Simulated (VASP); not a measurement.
# BaZnSbF (P4/nmm) in VASP: single point with PBE

Aim: the single point of BaZnSbF with PBE.

All numbers are computed with VASP 6.6.1; they aren't measurements. Logs are shortened: lines on timing, memory, paths and dates and some standing lists are left out, and cuts for length are marked.

## Step 1: The cell of the first run

Symmetry: P4/nmm, No. 129, tetragonal system. The conventional cell has a = 4.422 Å, b = 4.422 Å, c = 9.743 Å, α = 90.00°, β = 90.00°, γ = 90.00°. Within 3.7 Å of Ba (site symmetry 4mm) lie 4 F at 2.65 Å and 4 Sb at 3.61 Å. Within 3.5 Å of F (site symmetry -4m2) lie 4 Ba at 2.65 Å and 4 F at 3.13 Å. Within 3.6 Å of Zn (site symmetry -4m2) lie 4 Sb at 2.74 Å and 4 Zn at 3.13 Å. Within 3.7 Å of Sb (site symmetry 4mm) lie 4 Zn at 2.74 Å and 4 Ba at 3.61 Å.

## Step 2: Single point, PBE

Contents of INCAR:

```
SYSTEM = BaZnSbF
PREC = Accurate
ENCUT = 700
EDIFF = 1E-6
ISMEAR = 1
SIGMA = 0.0849
LREAL = .False.
LASPH = .True.
NELM = 120
ALGO = Normal
ISIF = 2
LWAVE = .False.
LCHARG = .False.
GGA = PE
NBANDS = 54
GGA_COMPAT = .False.
```

Contents of KPOINTS:

```
Automatic mesh
0
Gamma
  6 6 3
  0 0 0
```

Contents of POSCAR:

```
BaZnSbF
1.0
    4.4218540000      0.0000000000      0.0000000000
    0.0000000000      4.4218540000      0.0000000000
    0.0000000000      0.0000000000      9.7425660000
Ba F Zn Sb
2 2 2 2
Direct
    0.7500000000      0.7500000000      0.3507900000
    0.2500000000      0.2500000000      0.6492100000
    0.2500000000      0.7500000000      0.5000000000
    0.7500000000      0.2500000000      0.5000000000
    0.2500000000      0.7500000000      0.0000000000
    0.7500000000      0.2500000000      0.0000000000
    0.2500000000      0.2500000000      0.1660400000
    0.7500000000      0.7500000000      0.8339600000
```

Potentials or basis: VASP PAW PBE potentials, release 64 (Ba_sv, F, Zn, Sb_d_GW).

On the command line:

```sh
cat potpaw_PBE.64/Ba_sv/POTCAR potpaw_PBE.64/F/POTCAR potpaw_PBE.64/Zn/POTCAR potpaw_PBE.64/Sb_d_GW/POTCAR > POTCAR
mpirun -np 1 vasp_std > vasp.out
```

OUTCAR:

```text
SYSTEM = BaZnSbF
   PREC = Accurate
   ENCUT = 700
   EDIFF = 1E-6
   ISMEAR = 1
   LREAL = .False.
   LASPH = .True.
   NELM = 120
   ISIF = 2
   GGA = PE

 ion  position               nearest neighbor table
   1  0.750  0.750  0.351-   3 2.65   4 2.65   4 2.65   3 2.65   7 3.61   7 3.61   7 3.61   7 3.61
                             2 4.27   2 4.27   2 4.27   2 4.27
   2  0.250  0.250  0.649-   3 2.65   4 2.65   3 2.65   4 2.65   8 3.61   8 3.61   8 3.61   8 3.61
                             1 4.27   1 4.27   1 4.27   1 4.27
   3  0.250  0.750  0.500-   1 2.65   2 2.65   2 2.65   1 2.65
   4  0.750  0.250  0.500-   1 2.65   2 2.65   1 2.65   2 2.65
   5  0.250  0.750  0.000-   7 2.74   8 2.74   7 2.74   8 2.74
   6  0.750  0.250  0.000-   7 2.74   8 2.74   8 2.74   7 2.74
   7  0.250  0.250  0.166-   5 2.74   6 2.74   5 2.74   6 2.74   1 3.61   1 3.61   1 3.61   1 3.61

   8  0.750  0.750  0.834-   5 2.74   6 2.74   6 2.74   5 2.74   2 3.61   2 3.61   2 3.61   2 3.61

  LATTYP: Found a simple tetragonal cell.
 ALAT       =     4.4218540000
 C/A-ratio  =     2.2032762728

  Lattice vectors:

 A1 = (   4.4218540000,   0.0000000000,   0.0000000000)
 A2 = (   0.0000000000,   4.4218540000,   0.0000000000)
 A3 = (   0.0000000000,   0.0000000000,   9.7425660000)

Analysis of symmetry for initial positions (statically):
=====================================================================
 Subroutine PRICEL returns:
 Original cell was already a primitive cell.

 Routine SETGRP: Setting up the symmetry group for a
 simple tetragonal supercell.

 Subroutine GETGRP returns: Found 16 space group operations
 (whereof  4 operations were pure point group operations)
 out of a pool of 16 trial point group operations.

The static configuration has the point symmetry C_2h.
 The point group associated with its full space group is D_4h.

Analysis of symmetry for dynamics (positions and initial velocities):
=====================================================================
 Subroutine PRICEL returns:
 Original cell was already a primitive cell.

 Routine SETGRP: Setting up the symmetry group for a
 simple tetragonal supercell.

 Subroutine GETGRP returns: Found 16 space group operations
 (whereof  4 operations were pure point group operations)
 out of a pool of 16 trial point group operations.

The dynamic configuration has the point symmetry C_2h.
 The point group associated with its full space group is D_4h.

 Subroutine INISYM returns: Found 16 space group operations
 (whereof  4 operations are pure point group operations),
 and found     1 'primitive' translations

----------------------------------------------------------------------------------------

                                     Primitive cell

  volume of cell :     190.4944

  direct lattice vectors                    reciprocal lattice vectors
     4.421854000  0.000000000  0.000000000     0.226149484  0.000000000  0.000000000
     0.000000000  4.421854000  0.000000000     0.000000000  0.226149484  0.000000000
     0.000000000  0.000000000  9.742566000     0.000000000  0.000000000  0.102642363

  length of vectors
     4.421854000  4.421854000  9.742566000     0.226149484  0.226149484  0.102642363

  position of ions in fractional coordinates (direct lattice)
     0.750000000  0.750000000  0.350790000
     0.250000000  0.250000000  0.649210000
     0.250000000  0.750000000  0.500000000
     0.750000000  0.250000000  0.500000000
     0.250000000  0.750000000  0.000000000
     0.750000000  0.250000000  0.000000000
     0.250000000  0.250000000  0.166040000
     0.750000000  0.750000000  0.833960000

  ion indices of the primitive-cell ions
   primitive index   ion index
                 1           1
                 2           2
                 3           3
                 4           4
                 5           5
                 6           6
                 7           7
                 8           8

----------------------------------------------------------------------------------------

 KPOINTS: Automatic mesh

Automatic generation of k-mesh.
 Grid dimensions read from file:
 generate k-points for:    6    6    3

 Generating k-lattice:

  Cartesian coordinates                     Fractional coordinates (reciprocal lattice)
     0.037691581  0.000000000  0.000000000     0.166666667  0.000000000  0.000000000
     0.000000000  0.037691581  0.000000000     0.000000000  0.166666667  0.000000000
     0.000000000  0.000000000  0.034214121     0.000000000  0.000000000  0.333333333

  Length of vectors
     0.037691581  0.037691581  0.034214121

  Shift w.r.t. Gamma in fractional coordinates (k-lattice)
     0.000000000  0.000000000  0.000000000

 Subroutine IBZKPT returns following result:
 ===========================================

 Found     20 irreducible k-points:

 Following reciprocal coordinates:
            Coordinates               Weight
  0.000000  0.000000  0.000000      1.000000
  0.166667  0.000000  0.000000      4.000000
  0.333333  0.000000  0.000000      4.000000
  0.500000  0.000000  0.000000      2.000000
  0.166667  0.166667  0.000000      4.000000
  0.333333  0.166667  0.000000      8.000000
[... 12 lines left out ...]
  0.500000  0.333333  0.333333      8.000000
  0.500000  0.500000  0.333333      2.000000
   k-points           NKPTS =     20   k-points in BZ     NKDIM =     20   number of bands    NBANDS=     54
   number of dos      NEDOS =    301   number of ions     NIONS =      8
   total plane-waves  NPLWV = 134400
   dimension x,y,z NGX =    40 NGY =   40 NGZ =   84
   dimension x,y,z NGXF=    80 NGYF=   80 NGZF=  168
   ions per type =               2   2   2   2
   NGX,Y,Z   is equivalent  to a cutoff of  15.04, 15.04, 14.33 a.u.
   NGXF,Y,Z  is equivalent  to a cutoff of  30.08, 30.08, 28.67 a.u.
 SYSTEM =  BaZnSbF
   PREC   = accura    normal or accurate (medium, high low for compatibility)
   ISTART =      0    job   : 0-new  1-cont  2-samecut
   ICHARG =      2    charge: 1-file 2-atom 10-const
   ISPIN  =      1    spin polarized calculation?
   LNONCOLLINEAR =      F non collinear calculations
   LSORBIT =      F    spin-orbit coupling
   LASPH  =      T    aspherical Exc in radial PAW
   ENCUT  =  700.0 eV  51.45 Ry    7.17 a.u.   9.54  9.54 21.02*2*pi/ulx,y,z
   NELM   =    120;   NELMIN=  2; NELMDL= -5     # of ELM steps
   EDIFF  = 0.1E-05   stopping-criterion for ELM
   LREAL  =      F    real-space projection
   EDIFFG = 0.1E-04   stopping-criterion for IOM
   NSW    =      0    number of steps for IOM
   IBRION =     -1    ionic relax: 0-MD 1-quasi-New 2-CG
   NFREE  =      0    steps in history (QN), initial steepest desc. (CG)
   ISIF   =      2    stress and relaxation
   ISYM   =      2    0-nonsym 1-usesym 2-fastsym
   POTIM  = 0.5000    time-step for ionic-motion
   TEBEG  =    0.0;   TEEND  =   0.0 temperature during run
   PSTRESS=    0.0 pullay stress
   NELECT =      88.0000    total number of electrons
   NUPDOWN=      -1.0000    fix difference up-down
   EMIN   =  10.00;   EMAX   =-10.00  energy-range for DOS
   EFERMI =   0.00;   METHOD = LEGACY
   ISMEAR =     1;   SIGMA  =   0.08  broadening in eV -4-tet -1-fermi 0-gaus
   EFERMI_NEDOS =   21; number of points for ismear=-14 and -15
   IALGO  =     38    algorithm
   IMIX   =      4    mixing-type and parameters
     AMIX     =   0.40;   BMIX     =  1.00
     AMIX_MAG =   1.60;   BMIX_MAG =  1.00
  volume/ion in A,a.u.               =      23.81       160.69
  Fermi-wavevector in a.u.,A,eV,Ry     =   1.265537  2.391519 21.790888  1.601585
  Thomas-Fermi vector in A             =   2.398785
   LORBIT       =      0    0 simple, 1 ext, 2 COOP (PROOUT), +10 PAW based schemes
   GGA     = PE    functional components
   LHFCALC =     F    Hartree Fock is set to
   AEXX    =    0.0000 exact exchange contribution
   IVDW    =     0    specifies the selected vdW correction
   LEPSILON=     F    determine dielectric tensor
   LRPA    =     F    only Hartree local field effects (RPA)
 non-spin polarized calculation
 Methfessel and Paxton  Order N= 1 SIGMA  =   0.08
  energy-cutoff  :      700.00
  volume of cell :      190.49
 maximum number of plane-waves:      8055
 NGX is ok and might be reduce to    40

 number of electron      88.0000005 magnetization

 Free energy of the ion-electron system (eV)
  ---------------------------------------------------
  ext. energy  EPLUGINS =         0.00000000
  ---------------------------------------------------
  free energy    TOTEN  =       -32.19293708 eV

  energy without entropy =      -32.19249174  energy(sigma->0) =      -32.19278863

 E-fermi :   3.5548     XC(G=0):  -9.6243

 val. band max:        3.4816544290   @ k =   0.1667   0.0000   0.0000
 cond. band min:       3.5551056960   @ k =   0.0000   0.0000   0.3333
 fundamental gap:      0.0734512670
 Fermi energy:         3.5548117850

 k-point     1 :       0.0000    0.0000    0.0000
  band No.  band energies     occupation
      1     -24.7408      2.00000
      2     -24.7396      2.00000
      3     -24.7332      2.00000
      4     -24.7327      2.00000
      5     -24.7327      2.00000
      6     -24.7321      2.00000
[... 46 lines left out ...]
     53       7.8436      0.00000
     54       8.2900      0.00000

 k-point     2 :       0.1667    0.0000    0.0000
  band No.  band energies     occupation
      1     -24.7400      2.00000
      2     -24.7390      2.00000
      3     -24.7337      2.00000
      4     -24.7334      2.00000
      5     -24.7329      2.00000
      6     -24.7326      2.00000
[... 46 lines left out ...]
     53       7.8171      0.00000
     54       7.8233      0.00000

 k-point     3 :       0.3333    0.0000    0.0000
  band No.  band energies     occupation
      1     -24.7385      2.00000
      2     -24.7379      2.00000
      3     -24.7357      2.00000
      4     -24.7356      2.00000
      5     -24.7338      2.00000
      6     -24.7334      2.00000
[... 46 lines left out ...]
     53       7.7021      0.00000
     54       7.9939      0.00000
[... 856 lines left out ...]
 k-point    19 :       0.5000    0.3333    0.3333
  band No.  band energies     occupation
      1     -24.7393      2.00000
      2     -24.7393      2.00000
      3     -24.7353      2.00000
      4     -24.7353      2.00000
      5     -24.7339      2.00000
      6     -24.7339      2.00000
[... 46 lines left out ...]
     53       8.9429      0.00000
     54       9.1125      0.00000

 k-point    20 :       0.5000    0.5000    0.3333
  band No.  band energies     occupation
      1     -24.7400      2.00000
      2     -24.7400      2.00000
      3     -24.7345      2.00000
      4     -24.7345      2.00000
      5     -24.7344      2.00000
      6     -24.7344      2.00000
[... 46 lines left out ...]
     53       9.5453      0.00000
     54       9.6193      0.00000

------------------------ aborting loop because EDIFF is reached ----------------------------------------

  FORCE on cell =-STRESS in cart. coord.  units (eV):
  Direction    XX          YY          ZZ          XY          YZ          ZX
  --------------------------------------------------------------------------------------
  -------------------------------------------------------------------------------------
  Total        3.2560355      3.2560355      2.7992386      0.0000000      0.0000000      0.0000000
  in kB       27.3853034     27.3853034     23.5433550      0.0000000      0.0000000      0.0000000
  external PRESSURE =      26.1046539 kB  Pullay stress =       0.0000000 kB

 VOLUME and BASIS-vectors are now :
 -----------------------------------------------------------------------------
  energy-cutoff  :      700.00
  volume of cell :      190.49
      direct lattice vectors                 reciprocal lattice vectors
     4.421854000  0.000000000  0.000000000     0.226149484  0.000000000  0.000000000
     0.000000000  4.421854000  0.000000000     0.000000000  0.226149484  0.000000000
     0.000000000  0.000000000  9.742566000     0.000000000  0.000000000  0.102642363

 POSITION                                       TOTAL-FORCE (eV/Angst)
 -----------------------------------------------------------------------------------
      3.31639      3.31639      3.41759        -0.000000     -0.000000     -0.300246
      1.10546      1.10546      6.32497        -0.000000     -0.000000      0.300246
      1.10546      3.31639      4.87128         0.000000      0.000000      0.000000
      3.31639      1.10546      4.87128        -0.000000     -0.000000      0.000000
      1.10546      3.31639      0.00000        -0.000000     -0.000000      0.000000
      3.31639      1.10546      0.00000         0.000000     -0.000000      0.000000
      1.10546      1.10546      1.61766         0.000000     -0.000000      0.165787
      3.31639      3.31639      8.12491         0.000000     -0.000000     -0.165787
 -----------------------------------------------------------------------------------
    total drift:                                0.000000      0.000000     -0.000000

  FREE ENERGIE OF THE ION-ELECTRON SYSTEM (eV)
  ---------------------------------------------------
  free  energy   TOTEN  =       -32.1929370760 eV

  energy  without entropy=      -32.1924917438  energy(sigma->0) =      -32.19278863
```

Wall time 16 min (1 thread of AMD EPYC 7R43 (Zen 3), shared host); peak memory 0.54 GiB.

Results:

- Free energy: -32.1929 eV
- Pressure: 2.6 GPa
- Largest force: 0.300 eV/Å
- Band gap on the k mesh: zero (bands 44 and 45 overlap by 0.01 eV)

Forces on the atoms (eV/Å):
```
Ba   0.000  0.000 -0.300
Ba   0.000  0.000  0.300
F    0.000  0.000  0.000
F    0.000  0.000  0.000
Zn   0.000  0.000  0.000
Zn   0.000  0.000  0.000
Sb   0.000  0.000  0.166
Sb   0.000  0.000 -0.166
```

Levels at points of the mesh, in eV from the Fermi level:
```
           k point  band 41  band 42  band 43  band 44  band 45  band 46  band 47  band 48
(0.00, 0.00, 0.00)    -2.04    -0.82    -0.44     0.01     0.01     1.29     2.03     2.09
(0.50, 0.00, 0.00)    -1.40    -1.40    -0.83    -0.83     1.52     1.52     2.33     2.33
(0.50, 0.50, 0.00)    -2.62    -2.62    -2.53    -2.53     1.74     1.74     1.89     1.89
```

Caveat: semilocal functionals underestimate gaps, and a narrow one can read as zero; spin-orbit coupling is left out, which moves the levels of the heavy elements.

The gap in the log of VASP goes by the Fermi energy; the results here count the filled bands.